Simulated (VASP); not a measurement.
# Nb (Im-3m) in VASP: further runs

Runs on Nb. Level: PBEsol. Tasks: single point.

Program: VASP 6.6.1. These are calculated values, not measurements. Logs are shortened: lines on timing, memory, paths and dates and some standing lists are left out, and cuts for length are marked.

## Step 1: The cell of the first run

The structure is cubic, space group Im-3m (No. 229). The conventional cell has a = 3.272 Å, b = 3.272 Å, c = 3.272 Å, α = 90.00°, β = 90.00°, γ = 90.00°. Nb (site symmetry m-3m) has 14 Nb at 2.83 to 3.27 Å within 3.7 Å.

## Step 2: Single point, PBEsol

File INCAR:

```
SYSTEM = Nb
  PREC = Accurate
  ENCUT = 520
  EDIFF = 1E-7
  ISMEAR = 0
  SIGMA = 0.1
  LREAL = .False.
  LASPH = .True.
  NELM = 100
  ALGO = Fast
  ISIF = 2
  LWAVE = .False.
  LCHARG = .True.
  GGA = PS
  LELF = .True.
  LVHAR = .True.
  NBANDS = 12
```

File KPOINTS:

```
regular mesh
0
Gamma
  18 18 18
  0 0 0
```

File POSCAR:

```
Nb
1.0
   -1.6362303962      1.6362303962      1.6362303962
    1.6362303962     -1.6362303962      1.6362303962
    1.6362303962      1.6362303962     -1.6362303962
Nb
1
Direct
    0.0000000000      0.0000000000      0.0000000000
```

Potentials or basis: VASP PAW PBE potentials, release 64 (Nb_sv).

On the command line:

```sh
$ cat potpaw_PBE.64/Nb_sv/POTCAR > POTCAR
$ mpirun -np 1 vasp_std > vasp.out
```

OUTCAR:

```text
SYSTEM = Nb
   PREC = Accurate
   ENCUT = 520
   EDIFF = 1E-7
   ISMEAR = 0
   LREAL = .False.
   LASPH = .True.
   NELM = 100
   ISIF = 2
   GGA = PS

 ion  position               nearest neighbor table
   1  0.000  0.000  0.000-

  LATTYP: Found a body centered cubic cell.
 ALAT       =     3.2724607924

  Lattice vectors:

 A1 = (  -1.6362303962,   1.6362303962,   1.6362303962)
 A2 = (   1.6362303962,  -1.6362303962,   1.6362303962)
 A3 = (   1.6362303962,   1.6362303962,  -1.6362303962)

Analysis of symmetry for initial positions (statically):
=====================================================================
 Subroutine PRICEL returns:
 Original cell was already a primitive cell.

 Routine SETGRP: Setting up the symmetry group for a
 body centered cubic supercell.

 Subroutine GETGRP returns: Found 48 space group operations
[... 9 lines left out ...]

 Routine SETGRP: Setting up the symmetry group for a
 body centered cubic supercell.

 Subroutine GETGRP returns: Found 48 space group operations
[... 11 lines left out ...]
                                     Primitive cell

  volume of cell :      17.5224

  direct lattice vectors                    reciprocal lattice vectors
    -1.636230396  1.636230396  1.636230396     0.000000000  0.305580437  0.305580437
     1.636230396 -1.636230396  1.636230396     0.305580437  0.000000000  0.305580437
     1.636230396  1.636230396 -1.636230396     0.305580437  0.305580437  0.000000000

  length of vectors
     2.834034179  2.834034179  2.834034179     0.432155999  0.432155999  0.432155999

  position of ions in fractional coordinates (direct lattice)
     0.000000000  0.000000000  0.000000000

  ion indices of the primitive-cell ions
   primitive index   ion index
                 1           1

----------------------------------------------------------------------------------------

 KPOINTS: regular mesh

Automatic generation of k-mesh.
 Grid dimensions read from file:
 generate k-points for:   18   18   18

 Generating k-lattice:

  Cartesian coordinates                     Fractional coordinates (reciprocal lattice)
     0.000000000  0.016976691  0.016976691     0.055555556  0.000000000  0.000000000
     0.016976691  0.000000000  0.016976691     0.000000000  0.055555556  0.000000000
     0.016976691  0.016976691  0.000000000     0.000000000  0.000000000  0.055555556

  Length of vectors
     0.024008667  0.024008667  0.024008667

  Shift w.r.t. Gamma in fractional coordinates (k-lattice)
     0.000000000  0.000000000  0.000000000

 Subroutine IBZKPT returns following result:
 ===========================================

 Found    195 irreducible k-points:

 Following reciprocal coordinates:
            Coordinates               Weight
  0.000000  0.000000  0.000000      1.000000
  0.055556  0.000000  0.000000     12.000000
  0.111111  0.000000  0.000000     12.000000
  0.166667  0.000000  0.000000     12.000000
  0.222222  0.000000  0.000000     12.000000
  0.277778  0.000000  0.000000     12.000000
[... 16 lines left out ...]
  0.333333  0.111111  0.000000     48.000000
  0.388889  0.111111  0.000000     48.000000
 [... further k-points ...]
   k-points           NKPTS =    195   k-points in BZ     NKDIM =    195   number of bands    NBANDS=     12
   number of dos      NEDOS =    301   number of ions     NIONS =      1
   total plane-waves  NPLWV =  13824
   dimension x,y,z NGX =    24 NGY =   24 NGZ =   24
   dimension x,y,z NGXF=    48 NGYF=   48 NGZF=   48
   ions per type =               1
   NGX,Y,Z   is equivalent  to a cutoff of  14.08, 14.08, 14.08 a.u.
   NGXF,Y,Z  is equivalent  to a cutoff of  28.16, 28.16, 28.16 a.u.
 SYSTEM =  Nb
   PREC   = accura    normal or accurate (medium, high low for compatibility)
   ISTART =      0    job   : 0-new  1-cont  2-samecut
   ICHARG =      2    charge: 1-file 2-atom 10-const
   ISPIN  =      1    spin polarized calculation?
   LNONCOLLINEAR =      F non collinear calculations
   LSORBIT =      F    spin-orbit coupling
   LASPH  =      T    aspherical Exc in radial PAW
   ENCUT  =  520.0 eV  38.22 Ry    6.18 a.u.   5.27  5.27  5.27*2*pi/ulx,y,z
   NELM   =    100;   NELMIN=  2; NELMDL= -5     # of ELM steps
   EDIFF  = 0.1E-06   stopping-criterion for ELM
   LREAL  =      F    real-space projection
   EDIFFG = 0.1E-05   stopping-criterion for IOM
   NSW    =      0    number of steps for IOM
   IBRION =     -1    ionic relax: 0-MD 1-quasi-New 2-CG
   NFREE  =      0    steps in history (QN), initial steepest desc. (CG)
   ISIF   =      2    stress and relaxation
   ISYM   =      2    0-nonsym 1-usesym 2-fastsym
   POTIM  = 0.5000    time-step for ionic-motion
   TEBEG  =    0.0;   TEEND  =   0.0 temperature during run
   PSTRESS=    0.0 pullay stress
   NELECT =      13.0000    total number of electrons
   NUPDOWN=      -1.0000    fix difference up-down
   EMIN   =  10.00;   EMAX   =-10.00  energy-range for DOS
   EFERMI =   0.00;   METHOD = LEGACY
   ISMEAR =     0;   SIGMA  =   0.10  broadening in eV -4-tet -1-fermi 0-gaus
   EFERMI_NEDOS =   21; number of points for ismear=-14 and -15
   IALGO  =     68    algorithm
   IMIX   =      4    mixing-type and parameters
     AMIX     =   0.40;   BMIX     =  1.00
     AMIX_MAG =   1.60;   BMIX_MAG =  1.00
  volume/ion in A,a.u.               =      17.52       118.25
  Fermi-wavevector in a.u.,A,eV,Ry     =   1.482034  2.800638 29.884173  2.196425
  Thomas-Fermi vector in A             =   2.595870
   LORBIT       =      0    0 simple, 1 ext, 2 COOP (PROOUT), +10 PAW based schemes
   GGA     = PS    functional components
   LHFCALC =     F    Hartree Fock is set to
   AEXX    =    0.0000 exact exchange contribution
   IVDW    =     0    specifies the selected vdW correction
   LEPSILON=     F    determine dielectric tensor
   LRPA    =     F    only Hartree local field effects (RPA)
 non-spin polarized calculation
 RMM-DIIS sequential band-by-band and
 Gauss-broadening in eV      SIGMA  =   0.10
  energy-cutoff  :      520.00
  volume of cell :       17.52
 maximum number of plane-waves:       490
 NGX is ok and might be reduce to    24
   NGX = 11   NGY = 11   NGZ = 11

 number of electron      13.0000001 magnetization

 Free energy of the ion-electron system (eV)
  ---------------------------------------------------
  ext. energy  EPLUGINS =         0.00000000
  ---------------------------------------------------
  free energy    TOTEN  =       -10.95556398 eV

  energy without entropy =      -10.94769486  energy(sigma->0) =      -10.95162942

 E-fermi :  11.4161     XC(G=0): -12.7732

 val. band max:       11.4136866474   @ k =   0.2778   0.1111   0.0556
 cond. band min:      11.4179385846   @ k =   0.3333   0.1667   0.1667
 fundamental gap:      0.0042519372
 Fermi energy:        11.4161040378

 k-point     1 :       0.0000    0.0000    0.0000
  band No.  band energies     occupation
      1     -42.8057      2.00000
      2     -18.0587      2.00000
      3     -18.0587      2.00000
      4     -18.0587      2.00000
      5       5.4098      2.00000
      6      11.7882      0.00000
      7      11.7882      0.00000
      8      11.7882      0.00000
      9      14.7912      0.00000
     10      14.7912      0.00000
     11      25.7193      0.00000
     12      25.7193      0.00000

 k-point     2 :       0.0556    0.0000    0.0000
  band No.  band energies     occupation
      1     -42.7976      2.00000
      2     -18.1075      2.00000
      3     -18.0734      2.00000
      4     -18.0591      2.00000
      5       5.5427      2.00000
      6      11.7052      0.00004
      7      11.7692      0.00000
      8      11.9153      0.00000
      9      14.6595      0.00000
     10      14.7909      0.00000
     11      25.8323      0.00000
     12      25.9504      0.00000

 k-point     3 :       0.1111    0.0000    0.0000
  band No.  band energies     occupation
      1     -42.7741      2.00000
      2     -18.2466      2.00000
      3     -18.1155      2.00000
      4     -18.0604      2.00000
      5       5.9223      2.00000
      6      11.4760      0.39672
      7      11.6883      0.00012
      8      12.2918      0.00000
      9      14.3796      0.00000
     10      14.7966      0.00000
     11      26.1115      0.00000
     12      26.6154      0.00000

 k-point     4 :       0.1667    0.0000    0.0000
  band No.  band energies     occupation
      1     -42.7379      2.00000
      2     -18.4553      2.00000
      3     -18.1794      2.00000
      4     -18.0624      2.00000
      5       6.4875      2.00000
      6      11.1500      1.99983
      7      11.5149      0.16245
      8      12.9034      0.00000
      9      14.1807      0.00000
     10      14.8255      0.00000
     11      26.3557      0.00000
     12      27.6613      0.00000

 k-point     5 :       0.2222    0.0000    0.0000
  band No.  band energies     occupation
      1     -42.6931      2.00000
      2     -18.7046      2.00000
      3     -18.2567      2.00000
      4     -18.0649      2.00000
      5       7.1136      2.00000
      6      10.7840      2.00000
      7      11.3349      1.74901
      8      13.7244      0.00000
      9      14.1884      0.00000
     10      14.8951      0.00000
     11      26.2174      0.00000
     12      27.9501      0.00000
[... 228 lines left out ...]
      1     -42.6303      2.00000
      2     -18.9950      2.00000
      3     -18.3555      2.00000
      4     -18.1267      2.00000
      5       7.9435      2.00000
      6      10.4370      2.00000
      7      10.9710      2.00000
      8      14.0242      0.00000
      9      15.2570      0.00000
     10      15.3888      0.00000
     11      25.9249      0.00000
     12      27.2562      0.00000

 k-point    22 :       0.2778    0.1111    0.0000
  band No.  band energies     occupation
      1     -42.5874      2.00000
      2     -19.1951      2.00000
      3     -18.4466      2.00000
      4     -18.1321      2.00000
      5       8.1386      2.00000
      6      10.1565      2.00000
      7      11.3556      1.60763
      8      14.2913      0.00000
      9      15.4655      0.00000
     10      16.4554      0.00000
     11      24.9894      0.00000
     12      26.2949      0.00000

 k-point    23 :       0.3333    0.1111    0.0000
  band No.  band energies     occupation
      1     -42.5521      2.00000
      2     -19.3546      2.00000
      3     -18.5213      2.00000
      4     -18.1360      2.00000
      5       8.0847      2.00000
      6       9.9516      2.00000
      7      12.0135      0.00000
      8      14.5666      0.00000
      9      15.6153      0.00000
     10      17.5605      0.00000
     11      24.2178      0.00000
     12      25.1214      0.00000

 k-point    24 :       0.3889    0.1111    0.0000
  band No.  band energies     occupation
      1     -42.5290      2.00000
      2     -19.4572      2.00000
      3     -18.5700      2.00000
      4     -18.1383      2.00000
      5       7.9805      2.00000
      6       9.8258      2.00000
      7      12.6234      0.00000
      8      14.6888      0.00000
      9      15.8234      0.00000
     10      18.4304      0.00000
     11      23.6466      0.00000
     12      24.2231      0.00000

 [... further k-points ...]

------------------------ aborting loop because EDIFF is reached ----------------------------------------

  FORCE on cell =-STRESS in cart. coord.  units (eV):
  Direction    XX          YY          ZZ          XY          YZ          ZX
  --------------------------------------------------------------------------------------
  -------------------------------------------------------------------------------------
  Total       -0.0326819     -0.0326819     -0.0326819      0.0000000      0.0000000     -0.0000000
  in kB       -2.9882985     -2.9882985     -2.9882985      0.0000000      0.0000000     -0.0000000
  external PRESSURE =      -2.9882985 kB  Pullay stress =       0.0000000 kB

 VOLUME and BASIS-vectors are now :
 -----------------------------------------------------------------------------
  energy-cutoff  :      520.00
  volume of cell :       17.52
      direct lattice vectors                 reciprocal lattice vectors
    -1.636230396  1.636230396  1.636230396     0.000000000  0.305580437  0.305580437
     1.636230396 -1.636230396  1.636230396     0.305580437  0.000000000  0.305580437
     1.636230396  1.636230396 -1.636230396     0.305580437  0.305580437  0.000000000

 POSITION                                       TOTAL-FORCE (eV/Angst)
 -----------------------------------------------------------------------------------
      0.00000      0.00000      0.00000        -0.000000      0.000000     -0.000000
 -----------------------------------------------------------------------------------
    total drift:                                0.000000      0.000000      0.000000

  FREE ENERGIE OF THE ION-ELECTRON SYSTEM (eV)
  ---------------------------------------------------
  free  energy   TOTEN  =       -10.9555639825 eV

  energy  without entropy=      -10.9476948616  energy(sigma->0) =      -10.95162942
```

Wall time 54 s (1 thread of Intel Xeon Platinum 8375C at 2.90GHz (Ice Lake), shared host); peak memory 0.16 GiB.

What came out:

| Quantity | Value |
| --- | --- |
| Free energy | -10.9556 eV |
| Pressure | -0.3 GPa |

Levels at points of the mesh, in eV from the Fermi level:
| k point | band 4 | band 5 | band 6 | band 7 | band 8 | band 9 |
| --- | --- | --- | --- | --- | --- | --- |
| (0.00, 0.00, 0.00) | -29.47 | -6.01 | 0.37 | 0.37 | 0.37 | 3.38 |
| (0.50, 0.00, 0.00) | -29.49 | -3.84 | -1.73 | 2.44 | 3.43 | 4.13 |
| (0.50, 0.50, 0.50) | -30.49 | -3.88 | -3.88 | 5.85 | 5.85 | 5.85 |

Caveat: the PAW data sets were made with another functional, which shifts forces and pressure a little.

## Step 3: Single point, PBEsol

This run uses another cell than the first one, of 17.46 Å³/atom, 0.996 times its volume.

File INCAR:

```
ALGO = Normal
EDIFF = 1E-6
ENCUT = 500
GGA = PS
GGA_COMPAT = F
ISIF = 2
ISMEAR = 0
LASPH = T
LCHARG = F
LREAL = F
LWAVE = F
NBANDS = 12
NELM = 120
PREC = Accurate
SIGMA = 0.1
```

File KPOINTS:

```
k-points
0
Gamma
  8 8 8
```

File POSCAR:

```
Nb
1.0
   -1.6342171726      1.6342171726      1.6342171726
    1.6342171726     -1.6342171726      1.6342171726
    1.6342171726      1.6342171726     -1.6342171726
Nb
1
Direct
    0.0000000000      0.0000000000      0.0000000000
```

Potentials or basis: VASP PAW PBE potentials, release 64 (Nb_sv).

On the command line:

```sh
$ cat potpaw_PBE.64/Nb_sv/POTCAR > POTCAR
$ mpirun -np 1 vasp_std > vasp.out
```

Run time: 4.2 s. Hardware: 1 thread of Intel Xeon 6975P-C, shared host; peak memory 0.14 GiB.

The run converged. Its results:

```yaml
Free_energy: -10.9795 eV
Pressure: 0.9 GPa
```

Levels at points of the mesh, in eV from the Fermi level:
| k point | band 4 | band 5 | band 6 | band 7 | band 8 | band 9 |
| --- | --- | --- | --- | --- | --- | --- |
| (0.00, 0.00, 0.00) | -29.36 | -5.88 | 0.48 | 0.48 | 0.48 | 3.50 |
| (0.50, 0.00, 0.00) | -29.37 | -3.73 | -1.63 | 2.58 | 3.55 | 4.27 |
| (0.50, 0.50, 0.50) | -30.38 | -3.78 | -3.78 | 5.98 | 5.98 | 5.98 |

Caveat: the PAW data sets were made with another functional, which shifts forces and pressure a little.
